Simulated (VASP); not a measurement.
Here is a VASP 6.6.1 calculation.

Contents of INCAR:

```
SYSTEM = GaSi30
PREC     = Accurate       ! precision mode
ENCUT    = 400            ! plane-wave cutoff, eV
EDIFF    = 1E-6           ! SCF threshold, eV
ISMEAR   = -1             ! smearing method
SIGMA    = 0.01           ! smearing width, eV
LREAL    = Auto         
LASPH    = .TRUE.         ! aspherical terms in the spheres
NELM     = 200            ! most SCF steps
ALGO     = Normal         ! electronic algorithm
ISIF     = 2              ! what is computed and relaxed
LWAVE    = .FALSE.        ! write WAVECAR
LCHARG   = .FALSE.        ! write CHGCAR
ISPIN    = 2              ! spin polarisation
MAGMOM   = 0.02 0 0.02 0 0 0.01 0 0.02 0.01 0.08 0.01 0 0 0.01 0.01 0 0.01 0 0.01 0 0.02 0.02 0.01 0 0.02 0.02 0 0.01 0.01 0.02 0.01 ! initial moments
LORBIT   = 11             ! projections on sites
NUPDOWN  = 1.0            ! fixed moment
GGA      = PE             ! functional
NBANDS   = 92             ! bands
GGA_COMPAT= .FALSE.
```

KPOINTS

```
regular mesh
0
G
  1 1 1
  0 0 0
```

Contents of POSCAR:

```
GaSi30
1.0
   -5.4697269700      5.4697269700      5.4697269700
    5.4697269700     -5.4697269700      5.4697269700
    5.4697269700      5.4697269700     -5.4697269700
Si Ga
30 1
Direct
   -0.0001551086      0.0025208007      0.2463429653
   -0.0009213123      0.2518010480      0.0046932358
    0.0003224079      0.4997350955      0.7392376793
    0.0015132271      0.7462451940      0.5005762234
    0.2461194368     -0.0031124382      0.0002155277
    0.2473576561      0.2502425001      0.7546361616
    0.2469981582      0.7476888879      0.2524477662
    0.4969698643     -0.0030527386      0.7434893470
    0.4879028396      0.2672707280      0.5012654632
    0.4968094735      0.4995698605      0.2567859088
    0.4966573482      0.7489993635      0.0040570360
    0.7488158863      0.0024530670      0.5031128628
    0.7549391453      0.2531547634      0.2540392986
    0.7485899996      0.4997457939     -0.0000785205
    0.7200465463      0.7319960735      0.7336396094
   -0.0008506993      0.0002756914      0.4985314375
    0.0148576910      0.2604882614      0.2591732074
   -0.0020958872      0.4997128519     -0.0063937142
   -0.0154319280      0.7453406636      0.7424350348
    0.2503516940      0.0037160669      0.2525128567
    0.2456529821      0.2481000480      0.0053753482
    0.2607709929      0.4996108928      0.7488383963
    0.2541765202      0.7389548404      0.4982244031
    0.4987079692     -0.0009364794     -0.0021011109
    0.4942066445      0.2554807385      0.7487148271
    0.4971926059      0.7511404265      0.2570317244
    0.7462792325     -0.0043607389      0.7486331144
    0.7390934597      0.2539997087      0.4968486850
    0.7500911194      0.4996895302      0.2529744099
    0.7384162034      0.7440124354     -0.0069815252
    0.3369974648      0.4987946835      0.5126706725
```

Potentials or basis: VASP PAW PBE potentials, release 64 (Si, Ga_d).

Command:

```sh
$ cat potpaw_PBE.64/Si/POTCAR potpaw_PBE.64/Ga_d/POTCAR > POTCAR
$ mpirun -np 1 vasp_gam > vasp.out
```

(1) What does it give for the largest force?

(2) Predict the pressure.

Results:

(1) 0.025 eV/Å.

(2) -1.8 GPa.

Caveat: the k points lie up to 0.81 Å⁻¹ apart, too coarse for converged energies, forces and pressures; the total moment is fixed, so each spin has its own Fermi level and the state may be an excited one.

Time and hardware: the PBE single point behind this (31 atoms in its input) took 4.2 min of wall time on one MPI rank of Intel Xeon 8481C. The host was shared, so the time is rough.
